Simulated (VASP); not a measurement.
CoPdO2, 4 atoms in the cell. The structure is trigonal, space group R-3m (No. 166). The conventional cell has a = 2.863 Å, b = 2.863 Å, c = 17.873 Å, α = 90.00°, β = 90.00°, γ = 120.00°. Co (site symmetry -3m) has 6 O at 1.92 Å within 2.5 Å. Pd (site symmetry -3m) has 2 O at 2.01 Å within 2.7 Å. O (site symmetry 3m) has 3 Co at 1.92 Å and 1 Pd at 2.01 Å and 3 O at 2.55 Å within 2.6 Å. 

- Program: VASP 6.6.1
- Task: single point
- Functional: PBEsol
- Potentials or basis: VASP PAW PBE potentials, release 64 (Co, Pd, O)
- Cutoff: 520 eV
- k mesh: 12 × 12 × 12
- Occupations: fermi-dirac, width 0.08 eV
- Spin: collinear spin, ferromagnetic start
- Starting moments: [0.3, 0.0, 0.0, 0.0] μB
- Fixed moment: 0.3 μB
- Dipole correction: no
- Further INCAR settings: ALGO = Normal; EDIFF = 1e-07; NBANDS = 28

Potentials or basis: VASP PAW PBE potentials, release 64 (Co, Pd, O).

Launch:

```sh
$ cat potpaw_PBE.64/Co/POTCAR potpaw_PBE.64/Pd/POTCAR potpaw_PBE.64/O/POTCAR > POTCAR
$ mpirun -np 1 vasp_std > vasp.out
```

Hardware: 1 thread of Intel(R) Xeon(R) Platinum 8488C (Sapphire Rapids) (shared host).

How long does it take, and how much memory?

Run time: 23 min on 1 thread of Intel(R) Xeon(R) Platinum 8488C (Sapphire Rapids) (shared host), peak memory 0.66 GiB. Counts: scf iterations 22, k points 189.
